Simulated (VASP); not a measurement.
# PrWS4 (P4/mmm) in VASP: further runs

Runs on PrWS4. Level: PBE. Tasks: single point.

Everything below comes from runs of VASP 6.6.1. Logs are shortened: lines on timing, memory, paths and dates and some standing lists are left out, and cuts for length are marked.

## (1) The cell of the first run

The structure is tetragonal, space group P4/mmm (No. 123). The conventional cell has a = 4.251 Å, b = 4.251 Å, c = 6.341 Å, α = 90.00°, β = 90.00°, γ = 90.00°. Pr (site symmetry 4/mmm) has 8 S at 2.60 Å within 3.4 Å. W (site symmetry 4/mmm) has 8 S at 2.71 Å within 3.6 Å. S (site symmetry 2mm) has 2 Pr at 2.60 Å and 2 W at 2.71 Å and 6 S at 2.99 to 3.35 Å within 3.4 Å.

The cell was generated, and may not be a known phase.

## (2) Single point, PBE

The input, INCAR:

```
PREC = Accurate
ENCUT = 500
EDIFF = 1E-6
ISMEAR = 0
SIGMA = 0.1
LREAL = F
LASPH = T
NELM = 200
ALGO = Normal
ISIF = 2
LWAVE = F
LCHARG = T
GGA = PE
LELF = T
LVHAR = T
NBANDS = 34
GGA_COMPAT = F
LMAXMIX = 6
```

The input, KPOINTS:

```
Automatic mesh
0
Gamma
  4 4 4
```

The input, POSCAR:

```
PrWS4
1.0
    4.2507798600      0.0000000000      0.0000000000
    0.0000000000      4.2507798600      0.0000000000
    0.0000000000      0.0000000000      6.3414129100
Pr W S
1 1 4
Direct
    0.0000000000      0.0000000000      0.0000000000
    0.5000000000      0.5000000000      0.5000000000
    0.0000000000      0.5000000000      0.7644799900
    0.5000000000      0.0000000000      0.7644799900
    0.0000000000      0.5000000000      0.2355200100
    0.5000000000      0.0000000000      0.2355200100
```

Potentials or basis: VASP PAW PBE potentials, release 64 (Pr_3, W_sv, S), 4f in core.

Command:

```
> cat potpaw_PBE.64/Pr_3/POTCAR potpaw_PBE.64/W_sv/POTCAR potpaw_PBE.64/S/POTCAR > POTCAR
> mpirun -np 1 vasp_std > vasp.out
```

OUTCAR:

```text
PREC = Accurate
   ENCUT = 500
   EDIFF = 1E-6
   ISMEAR = 0
   LREAL = F
   LASPH = T
   NELM = 200
   ISIF = 2
   GGA = PE

 ion  position               nearest neighbor table
   1  0.000  0.000  0.000-   3 2.60   4 2.60   5 2.60   6 2.60   3 2.60   5 2.60   4 2.60   6 2.60

   2  0.500  0.500  0.500-   3 2.71   4 2.71   5 2.71   6 2.71   4 2.71   6 2.71   3 2.71   5 2.71

   3  0.000  0.500  0.764-   1 2.60   1 2.60   2 2.71   2 2.71
   4  0.500  0.000  0.764-   1 2.60   1 2.60   2 2.71   2 2.71
   5  0.000  0.500  0.236-   1 2.60   1 2.60   2 2.71   2 2.71
   6  0.500  0.000  0.236-   1 2.60   1 2.60   2 2.71   2 2.71

  LATTYP: Found a simple tetragonal cell.
 ALAT       =     4.2507798600
 C/A-ratio  =     1.4918234110

  Lattice vectors:

 A1 = (   4.2507798600,   0.0000000000,   0.0000000000)
 A2 = (   0.0000000000,   4.2507798600,   0.0000000000)
 A3 = (   0.0000000000,   0.0000000000,   6.3414129100)

Analysis of symmetry for initial positions (statically):
=====================================================================
 Subroutine PRICEL returns:
 Original cell was already a primitive cell.

 Routine SETGRP: Setting up the symmetry group for a
 simple tetragonal supercell.

 Subroutine GETGRP returns: Found 16 space group operations
 (whereof 16 operations were pure point group operations)
 out of a pool of 16 trial point group operations.

The static configuration has the point symmetry D_4h.

Analysis of symmetry for dynamics (positions and initial velocities):
=====================================================================
 Subroutine PRICEL returns:
 Original cell was already a primitive cell.

 Routine SETGRP: Setting up the symmetry group for a
 simple tetragonal supercell.

 Subroutine GETGRP returns: Found 16 space group operations
 (whereof 16 operations were pure point group operations)
 out of a pool of 16 trial point group operations.

The dynamic configuration has the point symmetry D_4h.

 Subroutine INISYM returns: Found 16 space group operations
 (whereof 16 operations are pure point group operations),
 and found     1 'primitive' translations

----------------------------------------------------------------------------------------

                                     Primitive cell

  volume of cell :     114.5838

  direct lattice vectors                    reciprocal lattice vectors
     4.250779860  0.000000000  0.000000000     0.235250950  0.000000000  0.000000000
     0.000000000  4.250779860  0.000000000     0.000000000  0.235250950  0.000000000
     0.000000000  0.000000000  6.341412910     0.000000000  0.000000000  0.157693564

  length of vectors
     4.250779860  4.250779860  6.341412910     0.235250950  0.235250950  0.157693564

  position of ions in fractional coordinates (direct lattice)
     0.000000000  0.000000000  0.000000000
     0.500000000  0.500000000  0.500000000
     0.000000000  0.500000000  0.764479990
     0.500000000  0.000000000  0.764479990
     0.000000000  0.500000000  0.235520010
     0.500000000  0.000000000  0.235520010

  ion indices of the primitive-cell ions
   primitive index   ion index
                 1           1
                 2           2
                 3           3
                 4           4
                 5           5
                 6           6

----------------------------------------------------------------------------------------

 KPOINTS: Automatic mesh

Automatic generation of k-mesh.
 Grid dimensions read from file:
 generate k-points for:    4    4    4

 Generating k-lattice:

  Cartesian coordinates                     Fractional coordinates (reciprocal lattice)
     0.058812737  0.000000000  0.000000000     0.250000000  0.000000000  0.000000000
     0.000000000  0.058812737  0.000000000     0.000000000  0.250000000  0.000000000
     0.000000000  0.000000000  0.039423391     0.000000000  0.000000000  0.250000000

  Length of vectors
     0.058812737  0.058812737  0.039423391

  Shift w.r.t. Gamma in fractional coordinates (k-lattice)
[... 44 lines left out ...]
   NGX = 15   NGY = 15   NGZ = 23

 number of electron      48.9999997 magnetization

 Free energy of the ion-electron system (eV)
  ---------------------------------------------------
  ext. energy  EPLUGINS =         0.00000000
  ---------------------------------------------------
  free energy    TOTEN  =       -34.48505359 eV

  energy without entropy =      -34.45765204  energy(sigma->0) =      -34.47135281

 E-fermi :   6.3315     XC(G=0): -10.7130

 val. band max:        6.3191139501   @ k =   0.2500   0.0000   0.5000
 cond. band min:       6.3341038402   @ k =   0.5000   0.2500   0.0000
 fundamental gap:      0.0149898901
 Fermi energy:         6.3315394402

 k-point     1 :       0.0000    0.0000    0.0000
  band No.  band energies     occupation
      1     -68.7887      2.00000
      2     -32.8791      2.00000
      3     -32.8791      2.00000
      4     -32.8070      2.00000
      5     -28.5310      2.00000
      6     -11.6065      2.00000
[... 26 lines left out ...]
     33      11.9140      0.00000
     34      12.4311      0.00000

 k-point     2 :       0.2500    0.0000    0.0000
  band No.  band energies     occupation
      1     -68.7887      2.00000
      2     -32.8828      2.00000
      3     -32.8789      2.00000
      4     -32.8065      2.00000
      5     -28.5209      2.00000
      6     -11.4881      2.00000
[... 26 lines left out ...]
     33      12.1772      0.00000
     34      12.1876      0.00000

 k-point     3 :       0.5000    0.0000    0.0000
  band No.  band energies     occupation
      1     -68.7887      2.00000
      2     -32.8864      2.00000
      3     -32.8787      2.00000
      4     -32.8060      2.00000
      5     -28.5108      2.00000
      6     -11.8648      2.00000
[... 26 lines left out ...]
     33      10.8074      0.00000
     34      12.4632      0.00000
[... 482 lines left out ...]
 k-point    17 :       0.5000    0.2500    0.5000
  band No.  band energies     occupation
      1     -68.7886      2.00000
      2     -32.8862      2.00000
      3     -32.8823      2.00000
      4     -32.8055      2.00000
      5     -28.5008      2.00000
      6     -11.8217      2.00000
[... 26 lines left out ...]
     33      12.0664      0.00000
     34      12.7446      0.00000

 k-point    18 :       0.5000    0.5000    0.5000
  band No.  band energies     occupation
      1     -68.7886      2.00000
      2     -32.8860      2.00000
      3     -32.8860      2.00000
      4     -32.8050      2.00000
      5     -28.4909      2.00000
      6     -11.7986      2.00000
[... 26 lines left out ...]
     33      12.1660      0.00000
     34      12.1660      0.00000

------------------------ aborting loop because EDIFF is reached ----------------------------------------

  FORCE on cell =-STRESS in cart. coord.  units (eV):
  Direction    XX          YY          ZZ          XY          YZ          ZX
  --------------------------------------------------------------------------------------
  -------------------------------------------------------------------------------------
  Total       14.4617482     14.4617482      5.4977473      0.0000000      0.0000000     -0.0000000
  in kB      202.2125545    202.2125545     76.8726935      0.0000000      0.0000000     -0.0000000
  external PRESSURE =     160.4326008 kB  Pullay stress =       0.0000000 kB

 VOLUME and BASIS-vectors are now :
 -----------------------------------------------------------------------------
  energy-cutoff  :      500.00
  volume of cell :      114.58
      direct lattice vectors                 reciprocal lattice vectors
     4.250779860  0.000000000  0.000000000     0.235250950  0.000000000  0.000000000
     0.000000000  4.250779860  0.000000000     0.000000000  0.235250950  0.000000000
     0.000000000  0.000000000  6.341412910     0.000000000  0.000000000  0.157693564

 POSITION                                       TOTAL-FORCE (eV/Angst)
 -----------------------------------------------------------------------------------
      0.00000      0.00000      0.00000        -0.000000      0.000000      0.000000
      2.12539      2.12539      3.17071        -0.000000      0.000000      0.000000
      0.00000      2.12539      4.84788         0.000000     -0.000000     -4.686046
      2.12539      0.00000      4.84788         0.000000      0.000000     -4.686046
      0.00000      2.12539      1.49353        -0.000000     -0.000000      4.686046
      2.12539      0.00000      1.49353        -0.000000      0.000000      4.686046
 -----------------------------------------------------------------------------------
    total drift:                                0.000000      0.000000     -0.000000

  FREE ENERGIE OF THE ION-ELECTRON SYSTEM (eV)
  ---------------------------------------------------
  free  energy   TOTEN  =       -34.4850535879 eV

  energy  without entropy=      -34.4576520364  energy(sigma->0) =      -34.47135281
```

It took 72 s on 1 thread of Intel Xeon 6975P-C (Granite Rapids), shared host; peak memory 0.24 GiB.

What came out:

```yaml
Free_energy: -34.4851 eV
Pressure: 16.0 GPa
Largest_force: 4.686 eV/Å
Band_gap_on_the_k_mesh: zero (an odd number of electrons rules out a gap without spin polarisation)
```

Forces on the atoms (eV/Å):
```
Pr   0.000  0.000  0.000
W    0.000  0.000  0.000
S    0.000  0.000 -4.686
S    0.000  0.000 -4.686
S    0.000  0.000  4.686
S    0.000  0.000  4.686
```

Levels at points of the mesh, in eV from the Fermi level:
```
           k point  band 22  band 23  band 24  band 25  band 26  band 27  band 28  band 29
(0.00, 0.00, 0.00)    -0.91    -0.40    -0.06    -0.06     0.24     1.05     1.82     2.82
(0.50, 0.00, 0.00)    -2.27    -1.20    -0.68    -0.27     0.86     1.51     2.53     2.63
(0.50, 0.50, 0.00)    -1.37    -0.29    -0.07     0.62     0.64     0.93     2.35     2.35
(0.00, 0.00, 0.50)    -0.61    -0.36    -0.34    -0.20    -0.20     2.03     2.03     2.55
(0.50, 0.00, 0.50)    -2.36    -1.47    -1.25    -0.25    -0.07     0.82     1.25     2.25
(0.50, 0.50, 0.50)    -1.31    -0.03     0.48     0.55     0.70     1.78     1.78     2.55
```

Caveat: the k points lie up to 0.37 Å⁻¹ apart, too coarse for converged energies and pressures of a metal; spin-orbit coupling is left out, which moves the levels of the heavy elements; the 4f electrons are frozen in the core, so they carry no moment and show no levels; an odd number of electrons without spin polarisation forces a metal; a magnetic or distorted state may lie lower; the run has no spin polarisation. With open d or f shells a metallic result of PBE can be an artefact of self-interaction; +U or a hybrid may open a gap.

## (3) Single point, PBE, collinear spin

The input, INCAR:

```
ALGO = Normal
EDIFF = 1E-6
ENCUT = 500
GGA = PE
GGA_COMPAT = False
ISIF = 2
ISMEAR = 0
ISPIN = 2
LASPH = True
LCHARG = True
LELF = True
LMAXMIX = 6
LORBIT = 11
LREAL = False
LVHAR = True
LWAVE = False
MAGMOM = 0.02 1.33 -0.04 -0.04 -0.04 -0.04
NBANDS = 38
NELM = 200
PREC = Accurate
SIGMA = 0.1
```

The input, KPOINTS:

```
k-points
0
Gamma
  4 4 4
```

POSCAR is that of step 2.

Potentials or basis: VASP PAW PBE potentials, release 64 (Pr_3, W_sv, S), 4f in core.

Command:

```
> cat potpaw_PBE.64/Pr_3/POTCAR potpaw_PBE.64/W_sv/POTCAR potpaw_PBE.64/S/POTCAR > POTCAR
> mpirun -np 1 vasp_std > vasp.out
```

Run time: 2.9 min. Hardware: 1 thread of Intel Xeon 6975P-C (Granite Rapids), shared host; peak memory 0.32 GiB.

It converged, with:

```
Free energy                                           : -34.6286 eV
Pressure                                              : 17.9 GPa
Largest force                                         : 4.526 eV/Å
Net moment                                            : 1.46 μB per cell
Site moments                                          : Pr +0.03; W +1.33; S -0.04 μB
Valence electrons inside the program's atomic spheres : Pr 9.21; W 11.50; S 3.77
```

Forces on the atoms (eV/Å):
```
Pr   0.000  0.000  0.000
W    0.000  0.000  0.000
S    0.000  0.000 -4.526
S    0.000  0.000 -4.526
S    0.000  0.000  4.526
S    0.000  0.000  4.526
```

Stress tensor (GPa, compression positive):
```
21.38  0.00  0.00
 0.00 21.38  0.00
 0.00  0.00 10.87
```

Levels at points of the mesh, in eV from the Fermi level:
Spin up:
```
           k point  band 22  band 23  band 24  band 25  band 26  band 27  band 28  band 29
(0.00, 0.00, 0.00)    -1.00    -0.88     0.01     0.01     0.31     0.98     1.60     2.73
(0.50, 0.00, 0.00)    -2.31    -1.14    -0.85    -0.66     0.46     1.24     2.38     2.47
(0.50, 0.50, 0.00)    -1.30    -0.82    -0.57     0.33     0.70     1.00     2.18     2.18
(0.00, 0.00, 0.50)    -0.92    -0.56    -0.56    -0.18    -0.18     1.90     1.90     2.60
(0.50, 0.00, 0.50)    -2.30    -1.41    -1.19    -0.86    -0.62     0.68     1.04     2.02
(0.50, 0.50, 0.50)    -1.24    -0.73     0.25     0.56     0.62     1.57     1.57     2.55
```
Spin down:
```
           k point  band 20  band 21  band 22  band 23  band 24  band 25  band 26  band 27  band 28  band 29
(0.00, 0.00, 0.00)    -1.68    -0.91    -0.23    -0.03    -0.03     0.25     0.40     1.23     2.18     2.96
(0.50, 0.00, 0.00)    -2.38    -2.34    -2.15    -1.17    -0.61     0.42     1.54     1.93     2.75     2.83
(0.50, 0.50, 0.00)    -2.27    -1.50    -1.31     0.18     0.65     0.67     0.91     1.25     2.58     2.58
(0.00, 0.00, 0.50)    -2.93    -0.58    -0.58    -0.13    -0.13     0.31     0.51     2.24     2.24     2.60
(0.50, 0.00, 0.50)    -2.70    -2.49    -2.35    -1.43    -1.22     0.48     0.71     1.03     1.52     2.63
(0.50, 0.50, 0.50)    -2.92    -1.41    -1.25     0.53     0.53     0.82     1.39     2.06     2.06     2.61
```

Caveat: the k points lie up to 0.37 Å⁻¹ apart; the magnetic or orbital state may not be the lowest; spin-orbit coupling is left out, which moves the levels of the heavy elements; the 4f electrons are frozen in the core, so they carry no moment and show no levels; forces of over 1 eV/Å act on the atoms, so gaps and moduli don't describe the material at rest.

## (4) Single point, PBE, collinear spin

This run uses another cell than the first one, of 21.19 Å³/atom.

The input, INCAR:

```
ALGO     = Normal         # electronic algorithm
EDIFF    = 1E-6           # SCF threshold, eV
ENCUT    = 500            # plane-wave cutoff, eV
GGA      = PE             # functional
GGA_COMPAT= F            
ISIF     = 2              # what is computed and relaxed
ISMEAR   = 0              # smearing method
ISPIN    = 2              # spin polarisation
LASPH    = T              # aspherical terms in the spheres
LCHARG   = F              # write CHGCAR
LMAXMIX  = 6              # l up to which the mixer works
LORBIT   = 11             # projections on sites
LREAL    = F              # projectors in reciprocal space
LWAVE    = F              # write WAVECAR
MAGMOM   = 0.02 0.88 -0.02 -0.02 -0.02 -0.02 # initial moments
NBANDS   = 38             # bands
NELM     = 200            # most SCF steps
PREC     = Accurate       # precision mode
SIGMA    = 0.1            # smearing width, eV
```

KPOINTS is that of step 3.

The input, POSCAR:

```
PrWS4
1.0
    4.3767955689      0.0000000000      0.0000000000
    0.0000000000      4.3767955689      0.0000000000
    0.0000000000      0.0000000000      6.6360764313
Pr W S
1 1 4
Direct
    0.0000000000      0.0000000000      0.0000000000
    0.5000000000      0.5000000000      0.5000000000
    0.0000000000      0.5000000000      0.7121772310
    0.5000000000      0.0000000000      0.7121772310
    0.0000000000      0.5000000000      0.2878227690
    0.5000000000      0.0000000000      0.2878227690
```

Command:

```
> cat potpaw_PBE.64/Pr_3/POTCAR potpaw_PBE.64/W_sv/POTCAR potpaw_PBE.64/S/POTCAR > POTCAR
> mpirun -np 1 vasp_std > vasp.out
```

Run time: 2.8 min. Hardware: 1 thread of Intel Xeon 6975P-C (Granite Rapids), shared host; peak memory 0.33 GiB.

The run converged. Its results:

| Property | Result |
| --- | --- |
| Free energy | -38.1394 eV |
| Pressure | -0.2 GPa |
| Net moment | 1.12 μB per cell |
| Site moments | Pr +0.02; W +0.94; S -0.02 μB |
| Valence electrons inside the program's atomic spheres | Pr 8.65; W 11.62; S 3.71 |

Stress tensor (GPa, compression positive):
```
-0.10  0.00  0.00
 0.00 -0.10  0.00
 0.00  0.00 -0.29
```

Levels at points of the mesh, in eV from the Fermi level:
Spin up:
| k point | band 22 | band 23 | band 24 | band 25 | band 26 | band 27 | band 28 | band 29 |
| --- | --- | --- | --- | --- | --- | --- | --- | --- |
| (0.00, 0.00, 0.00) | -1.12 | -0.80 | -0.46 | -0.46 | 0.28 | 0.75 | 1.94 | 3.16 |
| (0.50, 0.00, 0.00) | -2.09 | -1.12 | -1.09 | -1.07 | 0.69 | 2.11 | 2.21 | 2.73 |
| (0.50, 0.50, 0.00) | -1.34 | -0.23 | -0.15 | 0.47 | 0.89 | 0.95 | 1.87 | 1.87 |
| (0.00, 0.00, 0.50) | -0.85 | -0.85 | -0.81 | -0.52 | -0.52 | 2.00 | 2.99 | 3.04 |
| (0.50, 0.00, 0.50) | -2.20 | -1.70 | -1.24 | -1.08 | -0.12 | 1.09 | 1.63 | 2.41 |
| (0.50, 0.50, 0.50) | -1.15 | 0.10 | 0.39 | 0.41 | 0.50 | 1.75 | 1.75 | 1.88 |
Spin down:
| k point | band 22 | band 23 | band 24 | band 25 | band 26 | band 27 |
| --- | --- | --- | --- | --- | --- | --- |
| (0.00, 0.00, 0.00) | -0.47 | -0.47 | -0.38 | 0.07 | 0.28 | 0.84 |
| (0.50, 0.00, 0.00) | -1.98 | -1.11 | -1.02 | -0.01 | 1.27 | 2.48 |
| (0.50, 0.50, 0.00) | -0.46 | -0.24 | 0.43 | 0.48 | 0.87 | 1.51 |
| (0.00, 0.00, 0.50) | -0.85 | -0.48 | -0.48 | -0.35 | 0.41 | 2.07 |
| (0.50, 0.00, 0.50) | -2.19 | -1.72 | -1.24 | 0.06 | 0.48 | 1.40 |
| (0.50, 0.50, 0.50) | 0.06 | 0.09 | 0.36 | 0.37 | 1.14 | 1.88 |

Caveat: the magnetic or orbital state may not be the lowest; spin-orbit coupling is left out, which moves the levels of the heavy elements; the 4f electrons are frozen in the core, so they carry no moment and show no levels. With open d or f shells a metallic result of PBE can be an artefact of self-interaction; +U or a hybrid may open a gap.

## (5) Summary

| spin | cell | gap on the mesh (eV) | pressure (GPa) | moment (μB) | largest force (eV/Å) |
| --- | --- | --- | --- | --- | --- |
| off | a = 4.251, b = 4.251, c = 6.341 Å, 6 atoms, atomic positions A | none | 16.0 | - | 4.69 |
| collinear | a = 4.251, b = 4.251, c = 6.341 Å, 6 atoms, atomic positions A | none | 17.9 | 1.46 | 4.53 |
| collinear | a = 4.377, b = 4.377, c = 6.636 Å, 6 atoms, atomic positions B | none | -0.2 | 1.12 | - |

Alike in all rows: task single point; level PBE; potentials or basis VASP PAW PBE potentials, release 64 (Pr_3, W_sv, S), 4f in core; k mesh 4 × 4 × 4; cutoff (eV) 500; smearing gaussian 0.1 eV.

Caveats: some runs use coarse meshes; spin-orbit coupling is left out, which moves the levels of the heavy elements; the 4f electrons are frozen in the core, so they carry no moment and show no levels; the magnetic or orbital state may not be the lowest (at least some runs); an odd number of electrons without spin polarisation forces a metal (at least some runs); a magnetic or distorted state may lie lower (at least some runs); forces of over 1 eV/Å act on the atoms, so gaps and moduli don't describe the material at rest (at least some runs).

Total energies depend on the potentials used, so only differences within one code and one set of settings carry meaning.

The gap in the log of VASP goes by the Fermi energy; the results here count the filled bands.